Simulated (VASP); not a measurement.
# MgS (I-4m2) in VASP: notebook

MgS is run at these levels: PBEsol; tasks: single point.

Program: VASP 6.6.1. These are calculated values, not measurements. Logs are shortened: lines on timing, memory, paths and dates and some standing lists are left out, and cuts for length are marked.

**1. The cell of the first run**

The structure is tetragonal, space group I-4m2 (No. 119). Conventional cell: a = 3.981 Å, b = 3.981 Å, c = 5.736 Å, α = 90.00°, β = 90.00°, γ = 90.00°. Within 3.2 Å of Mg (site symmetry -4m2) lie 4 S at 2.45 Å. S (site symmetry -4m2) has 4 Mg at 2.45 Å within 3.2 Å.

**2. Single point, PBEsol (strained cell)**

Contents of INCAR:

```
SYSTEM = MgS
PREC = Accurate
ENCUT = 600
EDIFF = 1E-6
ISMEAR = 0
SIGMA = 0.02
LREAL = .False.
LASPH = .True.
NELM = 120
ALGO = Normal
ISIF = 2
LWAVE = .False.
LCHARG = .True.
GGA = PS
LELF = .True.
LVHAR = .True.
NBANDS = 11
GGA_COMPAT = .False.
```

Contents of KPOINTS:

```
regular mesh
0
Gamma
  6 6 6
  0 0 0
```

Contents of POSCAR:

```
MgS
1.0
    0.0000000000      2.8151051566      2.8680870604
    2.8151051566      0.0000000000      2.8680870604
    2.8151051566      2.8151051566      0.0000000000
Mg S
1 1
Direct
    0.0000000000      0.0000000000      0.0000000000
    0.2500000000      0.2500000000      0.2500000000
```

Potentials or basis: VASP PAW PBE potentials, release 64 (Mg, S).

Started as:

```sh
$ cat potpaw_PBE.64/Mg/POTCAR potpaw_PBE.64/S/POTCAR > POTCAR
$ mpirun -np 1 vasp_std > vasp.out
```

OUTCAR:

```text
SYSTEM = MgS
   PREC = Accurate
   ENCUT = 600
   EDIFF = 1E-6
   ISMEAR = 0
   LREAL = .False.
   LASPH = .True.
   NELM = 120
   ISIF = 2
   GGA = PS

 ion  position               nearest neighbor table
   1  0.000  0.000  0.000-   2 2.45   2 2.45   2 2.45   2 2.45
   2  0.250  0.250  0.250-   1 2.45   1 2.45   1 2.45   1 2.45

  LATTYP: Found a body centered tetragonal cell.
 ALAT       =     3.9811598920
 C/A-ratio  =     1.4408298778

  Lattice vectors:

 A1 = (  -2.8151051566,   0.0000000000,   2.8680870604)
 A2 = (   2.8151051566,   0.0000000000,   2.8680870604)
 A3 = (   0.0000000000,   2.8151051566,  -2.8680870604)

Analysis of symmetry for initial positions (statically):
=====================================================================
 Subroutine PRICEL returns:
 Original cell was already a primitive cell.

 Routine SETGRP: Setting up the symmetry group for a
 body centered tetragonal supercell.

 Subroutine GETGRP returns: Found  8 space group operations
 (whereof  8 operations were pure point group operations)
 out of a pool of 16 trial point group operations.

The static configuration has the point symmetry D_2d.

Analysis of symmetry for dynamics (positions and initial velocities):
=====================================================================
 Subroutine PRICEL returns:
 Original cell was already a primitive cell.

 Routine SETGRP: Setting up the symmetry group for a
 body centered tetragonal supercell.

 Subroutine GETGRP returns: Found  8 space group operations
 (whereof  8 operations were pure point group operations)
 out of a pool of 16 trial point group operations.

The dynamic configuration has the point symmetry D_2d.

 Subroutine INISYM returns: Found  8 space group operations
 (whereof  8 operations are pure point group operations),
 and found     1 'primitive' translations

----------------------------------------------------------------------------------------

                                     Primitive cell

  volume of cell :      45.4581

  direct lattice vectors                    reciprocal lattice vectors
     0.000000000  2.815105157  2.868087060    -0.177613259  0.177613259  0.174332225
     2.815105157  0.000000000  2.868087060     0.177613259 -0.177613259  0.174332225
     2.815105157  2.815105157  0.000000000     0.177613259  0.177613259 -0.174332225

  length of vectors
     4.018798381  4.018798381  3.981159892     0.305752619  0.305752619  0.305752619

  position of ions in fractional coordinates (direct lattice)
     0.000000000  0.000000000  0.000000000
     0.250000000  0.250000000  0.250000000

  ion indices of the primitive-cell ions
   primitive index   ion index
                 1           1
                 2           2

----------------------------------------------------------------------------------------

 KPOINTS: regular mesh

Automatic generation of k-mesh.
 Grid dimensions read from file:
 generate k-points for:    6    6    6

 Generating k-lattice:

  Cartesian coordinates                     Fractional coordinates (reciprocal lattice)
    -0.029602210  0.029602210  0.029055371     0.166666667  0.000000000  0.000000000
     0.029602210 -0.029602210  0.029055371     0.000000000  0.166666667  0.000000000
     0.029602210  0.029602210 -0.029055371     0.000000000  0.000000000  0.166666667

  Length of vectors
     0.050958770  0.050958770  0.050958770

  Shift w.r.t. Gamma in fractional coordinates (k-lattice)
     0.000000000  0.000000000  0.000000000

 Subroutine IBZKPT returns following result:
 ===========================================

 Found     30 irreducible k-points:

 Following reciprocal coordinates:
            Coordinates               Weight
  0.000000  0.000000  0.000000      1.000000
  0.166667  0.000000  0.000000      8.000000
  0.333333 -0.000000  0.000000      8.000000
  0.500000  0.000000  0.000000      4.000000
  0.166667  0.166667  0.000000      2.000000
  0.333333  0.166667  0.000000      8.000000
[... 16 lines left out ...]
  0.333333  0.000000  0.333333      4.000000
  0.500000  0.000000  0.333333     16.000000
 [... further k-points ...]
   k-points           NKPTS =     30   k-points in BZ     NKDIM =     30   number of bands    NBANDS=     11
   number of dos      NEDOS =    301   number of ions     NIONS =      2
   total plane-waves  NPLWV =  32768
   dimension x,y,z NGX =    32 NGY =   32 NGZ =   32
   dimension x,y,z NGXF=    64 NGYF=   64 NGZF=   64
   ions per type =               1   1
   NGX,Y,Z   is equivalent  to a cutoff of  13.24, 13.24, 13.36 a.u.
   NGXF,Y,Z  is equivalent  to a cutoff of  26.47, 26.47, 26.73 a.u.
 SYSTEM =  MgS
   PREC   = accura    normal or accurate (medium, high low for compatibility)
   ISTART =      0    job   : 0-new  1-cont  2-samecut
   ICHARG =      2    charge: 1-file 2-atom 10-const
   ISPIN  =      1    spin polarized calculation?
   LNONCOLLINEAR =      F non collinear calculations
   LSORBIT =      F    spin-orbit coupling
   LASPH  =      T    aspherical Exc in radial PAW
   ENCUT  =  600.0 eV  44.10 Ry    6.64 a.u.   8.03  8.03  7.95*2*pi/ulx,y,z
   NELM   =    120;   NELMIN=  2; NELMDL= -5     # of ELM steps
   EDIFF  = 0.1E-05   stopping-criterion for ELM
   LREAL  =      F    real-space projection
   EDIFFG = 0.1E-04   stopping-criterion for IOM
   NSW    =      0    number of steps for IOM
   IBRION =     -1    ionic relax: 0-MD 1-quasi-New 2-CG
   NFREE  =      0    steps in history (QN), initial steepest desc. (CG)
   ISIF   =      2    stress and relaxation
   ISYM   =      2    0-nonsym 1-usesym 2-fastsym
   POTIM  = 0.5000    time-step for ionic-motion
   TEBEG  =    0.0;   TEEND  =   0.0 temperature during run
   PSTRESS=    0.0 pullay stress
   NELECT =       8.0000    total number of electrons
   NUPDOWN=      -1.0000    fix difference up-down
   EMIN   =  10.00;   EMAX   =-10.00  energy-range for DOS
   EFERMI =   0.00;   METHOD = LEGACY
   ISMEAR =     0;   SIGMA  =   0.02  broadening in eV -4-tet -1-fermi 0-gaus
   EFERMI_NEDOS =   21; number of points for ismear=-14 and -15
   IALGO  =     38    algorithm
   IMIX   =      4    mixing-type and parameters
     AMIX     =   0.40;   BMIX     =  1.00
     AMIX_MAG =   1.60;   BMIX_MAG =  1.00
  volume/ion in A,a.u.               =      22.73       153.38
  Fermi-wavevector in a.u.,A,eV,Ry     =   0.917419  1.733670 11.451442  0.841657
  Thomas-Fermi vector in A             =   2.042385
   LORBIT       =      0    0 simple, 1 ext, 2 COOP (PROOUT), +10 PAW based schemes
   GGA     = PS    functional components
   LHFCALC =     F    Hartree Fock is set to
   AEXX    =    0.0000 exact exchange contribution
   IVDW    =     0    specifies the selected vdW correction
   LEPSILON=     F    determine dielectric tensor
   LRPA    =     F    only Hartree local field effects (RPA)
 non-spin polarized calculation
 Gauss-broadening in eV      SIGMA  =   0.02
  energy-cutoff  :      600.00
  volume of cell :       45.46
 maximum number of plane-waves:      1536
   NGX = 17   NGY = 17   NGZ = 15

 number of electron       8.0000000 magnetization

 Free energy of the ion-electron system (eV)
  ---------------------------------------------------
  ext. energy  EPLUGINS =         0.00000000
  ---------------------------------------------------
  free energy    TOTEN  =        -8.91625730 eV

  energy without entropy =       -8.91625730  energy(sigma->0) =       -8.91625730

 E-fermi :   1.1244     XC(G=0):  -8.5697

 val. band max:        1.0080187696   @ k =   0.0000   0.0000   0.0000
 cond. band min:       4.2765600135   @ k =   0.0000   0.0000   0.0000
 fundamental gap:      3.2685412440
 Fermi energy:         1.1244370235

 k-point     1 :       0.0000    0.0000    0.0000
  band No.  band energies     occupation
      1     -10.2719      2.00000
      2       0.9576      2.00000
      3       1.0080      2.00000
      4       1.0080      2.00000
      5       4.2766      0.00000
      6       8.8482      0.00000
      7       8.8657      0.00000
      8       8.8657      0.00000
      9      11.6066      0.00000
     10      11.9286      0.00000
     11      14.4369      0.00000

 k-point     2 :       0.1667    0.0000    0.0000
  band No.  band energies     occupation
      1     -10.1188      2.00000
      2      -0.1039      2.00000
      3       0.8753      2.00000
      4       0.9257      2.00000
      5       5.2967      0.00000
      6       8.5908      0.00000
      7       9.0864      0.00000
      8       9.1370      0.00000
      9      11.0527      0.00000
     10      11.2515      0.00000
     11      13.5636      0.00000

 k-point     3 :       0.3333   -0.0000    0.0000
  band No.  band energies     occupation
      1      -9.7761      2.00000
      2      -1.5722      2.00000
      3       0.6956      2.00000
      4       0.7763      2.00000
      5       5.9952      0.00000
      6       8.7266      0.00000
      7       8.9077      0.00000
      8       9.0287      0.00000
      9      12.0960      0.00000
     10      12.1248      0.00000
     11      12.9305      0.00000

 k-point     4 :       0.5000    0.0000    0.0000
  band No.  band energies     occupation
      1      -9.5810      2.00000
      2      -2.1866      2.00000
      3       0.6136      2.00000
      4       0.7081      2.00000
      5       5.9740      0.00000
      6       8.4462      0.00000
      7       8.6202      0.00000
      8       9.4069      0.00000
      9      13.6766      0.00000
     10      14.0584      0.00000
     11      14.2202      0.00000
[... 239 lines left out ...]
 k-point    22 :      -0.3333    0.5000    0.1667
  band No.  band energies     occupation
      1      -9.3641      2.00000
      2      -1.5933      2.00000
      3      -0.5460      2.00000
      4      -0.2696      2.00000
      5       5.8719      0.00000
      6       7.8465      0.00000
      7      10.2043      0.00000
      8      10.3008      0.00000
      9      13.4105      0.00000
     10      14.6805      0.00000
     11      14.7793      0.00000

 k-point    23 :       0.3333    0.0000    0.3333
  band No.  band energies     occupation
      1      -9.6070      2.00000
      2      -1.3348      2.00000
      3       0.1408      2.00000
      4       0.1473      2.00000
      5       5.4777      0.00000
      6       6.9229      0.00000
      7      10.2143      0.00000
      8      11.2200      0.00000
      9      11.4784      0.00000
     10      13.5254      0.00000
     11      16.4593      0.00000

 k-point    24 :       0.5000    0.0000    0.3333
  band No.  band energies     occupation
      1      -9.4114      2.00000
      2      -1.6342      2.00000
      3      -0.4180      2.00000
      4       0.0728      2.00000
      5       5.4079      0.00000
      6       7.2435      0.00000
      7      10.3729      0.00000
      8      11.2781      0.00000
      9      12.6133      0.00000
     10      14.4976      0.00000
     11      15.4789      0.00000

 [... further k-points ...]

------------------------ aborting loop because EDIFF is reached ----------------------------------------

  FORCE on cell =-STRESS in cart. coord.  units (eV):
  Direction    XX          YY          ZZ          XY          YZ          ZX
  --------------------------------------------------------------------------------------
  -------------------------------------------------------------------------------------
  Total       -0.1009897     -0.1009897     -0.2138386      0.0000000      0.0000000     -0.0000000
  in kB       -3.5593945     -3.5593945     -7.5367671      0.0000000      0.0000000     -0.0000000
  external PRESSURE =      -4.8851853 kB  Pullay stress =       0.0000000 kB

 VOLUME and BASIS-vectors are now :
 -----------------------------------------------------------------------------
  energy-cutoff  :      600.00
  volume of cell :       45.46
      direct lattice vectors                 reciprocal lattice vectors
     0.000000000  2.815105157  2.868087060    -0.177613259  0.177613259  0.174332225
     2.815105157  0.000000000  2.868087060     0.177613259 -0.177613259  0.174332225
     2.815105157  2.815105157  0.000000000     0.177613259  0.177613259 -0.174332225

 POSITION                                       TOTAL-FORCE (eV/Angst)
 -----------------------------------------------------------------------------------
      0.00000      0.00000      0.00000         0.000000      0.000000     -0.000000
      1.40755      1.40755      1.43404        -0.000000     -0.000000      0.000000
 -----------------------------------------------------------------------------------
    total drift:                               -0.000000     -0.000000     -0.000000

  FREE ENERGIE OF THE ION-ELECTRON SYSTEM (eV)
  ---------------------------------------------------
  free  energy   TOTEN  =        -8.9162573049 eV

  energy  without entropy=       -8.9162573049  energy(sigma->0) =       -8.91625730
```

Run time: 26 s. Hardware: 1 thread of Intel Xeon (Emerald Rapids), shared host; peak memory 0.18 GiB.

What came out:

```
Free energy            : -8.9163 eV
Pressure               : -0.5 GPa
Band gap on the k mesh : 3.27 eV
```

Stress tensor (GPa, compression positive):
```
-0.36  0.00  0.00
 0.00 -0.36  0.00
 0.00  0.00 -0.75
```

Levels at points of the mesh, in eV from the valence-band top:
| k point | band 1 | band 2 | band 3 | band 4 | band 5 | band 6 | band 7 | band 8 |
| --- | --- | --- | --- | --- | --- | --- | --- | --- |
| (0.00, 0.00, 0.00) | -11.28 | -0.05 | 0.00 | 0.00 | 3.27 | 7.84 | 7.86 | 7.86 |
| (0.50, 0.00, 0.00) | -10.59 | -3.19 | -0.39 | -0.30 | 4.97 | 7.44 | 7.61 | 8.40 |
| (0.50, 0.50, 0.00) | -10.39 | -2.92 | -1.00 | -1.00 | 3.72 | 5.62 | 10.85 | 12.18 |
| (0.50, 0.00, 0.50) | -10.36 | -2.83 | -1.10 | -1.09 | 3.68 | 5.48 | 11.06 | 11.91 |

Caveat: the cell differs from its parent crystal (strained cell); the PAW data sets were made with another functional, which shifts forces and pressure a little.

**3. Single point, PBEsol (strained cell)**

Contents of INCAR:

```
ALGO = Normal
EDIFF = 1E-6
ENCUT = 600
GGA = PS
GGA_COMPAT = False
ISIF = 2
ISMEAR = 0
LASPH = True
LCHARG = False
LREAL = False
LWAVE = False
NBANDS = 11
NELM = 120
PREC = Accurate
SIGMA = 0.02
```

Contents of KPOINTS:

```
k-points
0
Gamma
  6 6 6
```

Contents of POSCAR:

```
MgS
1.0
    0.0000000000      2.8096696599      2.8680870604
    2.8096696599      0.0000000000      2.8680870604
    2.8096696599      2.8096696599      0.0000000000
Mg S
1 1
Direct
    0.0000000000      0.0000000000      0.0000000000
    0.2500000000      0.2500000000      0.2500000000
```

Potentials or basis: VASP PAW PBE potentials, release 64 (Mg, S).

Started as:

```sh
$ cat potpaw_PBE.64/Mg/POTCAR potpaw_PBE.64/S/POTCAR > POTCAR
$ mpirun -np 1 vasp_std > vasp.out
```

It took 26 s on 1 thread of Intel Xeon (Emerald Rapids), shared host; peak memory 0.18 GiB.

The run converged. Its results:

```
Free energy            : -8.9165 eV
Pressure               : -0.3 GPa
Band gap on the k mesh : 3.29 eV
```

Stress tensor (GPa, compression positive):
```
-0.13  0.00  0.00
 0.00 -0.13  0.00
 0.00  0.00 -0.56
```

Levels at points of the mesh, in eV from the valence-band top:
| k point | band 1 | band 2 | band 3 | band 4 | band 5 | band 6 | band 7 | band 8 |
| --- | --- | --- | --- | --- | --- | --- | --- | --- |
| (0.00, 0.00, 0.00) | -11.29 | -0.06 | 0.00 | 0.00 | 3.29 | 7.85 | 7.87 | 7.87 |
| (0.50, 0.00, 0.00) | -10.60 | -3.21 | -0.40 | -0.30 | 4.98 | 7.43 | 7.63 | 8.42 |
| (0.50, 0.50, 0.00) | -10.40 | -2.94 | -1.00 | -1.00 | 3.72 | 5.63 | 10.87 | 12.22 |
| (0.50, 0.00, 0.50) | -10.36 | -2.84 | -1.11 | -1.10 | 3.67 | 5.48 | 11.10 | 11.92 |

Caveat: the cell differs from its parent crystal (strained cell); the PAW data sets were made with another functional, which shifts forces and pressure a little.

**4. Single point, PBEsol (strained cell)**

Contents of INCAR:

```
PREC = Accurate
ENCUT = 600
EDIFF = 1E-6
ISMEAR = 0
SIGMA = 0.02
LREAL = False
LASPH = True
NELM = 120
ALGO = Normal
ISIF = 2
LWAVE = False
LCHARG = False
GGA = PS
NBANDS = 11
GGA_COMPAT = False
```

Contents of KPOINTS:

```
Automatic mesh
0
Gamma
  6 6 6
```

Contents of POSCAR:

```
MgS
1.0
    0.0000000000      2.8082549837      2.8680870604
    2.8082549837      0.0000000000      2.8680870604
    2.8082549837      2.8082549837      0.0000000000
Mg S
1 1
Direct
    0.0000000000      0.0000000000      0.0000000000
    0.2500000000      0.2500000000      0.2500000000
```

Started as:

```sh
$ cat potpaw_PBE.64/Mg/POTCAR potpaw_PBE.64/S/POTCAR > POTCAR
$ mpirun -np 1 vasp_std > vasp.out
```

Wall time 24 s (1 thread of Intel Xeon (Emerald Rapids), shared host); peak memory 0.18 GiB.

Results (log left out):

| Item | Value |
| --- | --- |
| Free energy | -8.9165 eV |
| Pressure | -0.2 GPa |
| Band gap on the k mesh | 3.29 eV |

Stress tensor (GPa, compression positive):
```
-0.06  0.00  0.00
 0.00 -0.06  0.00
 0.00  0.00 -0.51
```

Levels at points of the mesh, in eV from the valence-band top:
```tsv
k point	band 1	band 2	band 3	band 4	band 5	band 6	band 7	band 8
(0.00, 0.00, 0.00)	-11.30	-0.06	0.00	0.00	3.29	7.85	7.87	7.87
(0.50, 0.00, 0.00)	-10.60	-3.21	-0.40	-0.30	4.98	7.43	7.63	8.42
(0.50, 0.50, 0.00)	-10.40	-2.95	-1.00	-1.00	3.72	5.63	10.87	12.23
(0.50, 0.00, 0.50)	-10.36	-2.85	-1.11	-1.10	3.67	5.48	11.11	11.92
```

Caveat: the cell differs from its parent crystal (strained cell); the PAW data sets were made with another functional, which shifts forces and pressure a little.

**5. Overview**

```csv
cell,gap on the mesh (eV),pressure (GPa)
"a = 4.019, b = 4.019, c = 3.981 Å, angles 60.3, 60.3, 59.4°, 2 atoms",3.27,-0.5
"a = 4.015, b = 4.015, c = 3.973 Å, angles 60.3, 60.3, 59.3°, 2 atoms",3.29,-0.3
"a = 4.014, b = 4.014, c = 3.971 Å, angles 60.3, 60.3, 59.3°, 2 atoms",3.29,-0.2
```

Alike in all rows: task single point; level PBEsol; potentials or basis VASP PAW PBE potentials, release 64 (Mg, S); no spin polarisation; k mesh 6 × 6 × 6; cutoff (eV) 600; smearing gaussian 0.02 eV.

Caveats: the PAW data sets were made with another functional, which shifts forces and pressure a little.

Absolute energies hang on the potentials; compare differences alone.
